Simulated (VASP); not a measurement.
Set up this calculation in VASP 6.6.1, as the native input.

* Task: single point
* Functional: r2SCAN
* Dispersion: rVV10
* Potentials or basis: VASP PAW PBE potentials, release 64 (Hf_pv, O)
* Cutoff: 660 eV
* k mesh: 8 × 8 × 8
* Occupations: gaussian, width 0.02 eV
* Spin: no spin polarisation
* Dipole correction: no
* Further INCAR settings: ALGO = Normal; EDIFF = 1e-06; NBANDS = 18

Crystal: HfO2.

```
Hf O
1.0
     0.00000    2.52370    2.52370
     2.52370    0.00000    2.52370
     2.52370    2.52370    0.00000
Hf O
1 2
Cartesian
  0.0000 0.0000 0.0000
  1.2619 1.2619 1.2619
  3.7856 3.7856 3.7856
```

The input as run:

POSCAR

```
HfO2
1.0
    0.0000000000      2.5237004626      2.5237004626
    2.5237004626      0.0000000000      2.5237004626
    2.5237004626      2.5237004626      0.0000000000
Hf O
1 2
Direct
    0.0000000000      0.0000000000      0.0000000000
    0.2500000000      0.2500000000      0.2500000000
    0.7500000000      0.7500000000      0.7500000000
```

INCAR.step1

```
PREC     = Accurate       # precision mode
ENCUT    = 660            # plane-wave cutoff, eV
ISMEAR   = 0              # smearing method
SIGMA    = 0.02           # smearing width, eV
LREAL    = False          # projectors in reciprocal space
LASPH    = True           # aspherical terms in the spheres
NELM     = 120            # most SCF steps
NBANDS   = 18             # bands
GGA      = PE             # functional
ALGO     = Normal         # electronic algorithm
EDIFF    = 1E-5           # SCF threshold, eV
LWAVE    = True           # write WAVECAR
LCHARG   = False          # write CHGCAR
GGA_COMPAT= False
```

INCAR.step2

```
PREC     = Accurate       # precision mode
ENCUT    = 660            # plane-wave cutoff, eV
EDIFF    = 1E-6           # SCF threshold, eV
ISMEAR   = 0              # smearing method
SIGMA    = 0.02           # smearing width, eV
LREAL    = False          # projectors in reciprocal space
LASPH    = True           # aspherical terms in the spheres
NELM     = 120            # most SCF steps
ALGO     = Normal         # electronic algorithm
ISIF     = 2              # what is computed and relaxed
LWAVE    = False          # write WAVECAR
LCHARG   = False          # write CHGCAR
METAGGA  = R2SCAN         # meta-GGA
LMIXTAU  = True         
LUSE_VDW = True         
IVDW_NL  = 2            
BPARAM   = 11.95        
CPARAM   = 0.0093       
NBANDS   = 18             # bands
ISTART   = 1            
GGA_COMPAT= False
```

KPOINTS

```
Automatic mesh
0
Gamma
  8 8 8
```

Potentials or basis: VASP PAW PBE potentials, release 64 (Hf_pv, O).

Launch:

```sh
$ cat potpaw_PBE.64/Hf_pv/POTCAR potpaw_PBE.64/O/POTCAR > POTCAR
$ cp INCAR.step1 INCAR
$ mpirun -np 1 vasp_std > vasp.out
$ cp INCAR.step2 INCAR
$ mpirun -np 1 vasp_std > vasp.out
```

Results of the run:

The pressure is -4.0 GPa and the band gap on the k mesh is 4.30 eV.

Caveat: the cell stands under tension; the PAW data sets were made with another functional, which shifts forces and pressure a little; spin-orbit coupling is left out, which moves the levels of the heavy elements.

Run time: 3 min on 1 thread of Intel(R) Xeon(R) Processor (Emerald Rapids) (shared host), peak memory 0.29 GiB.
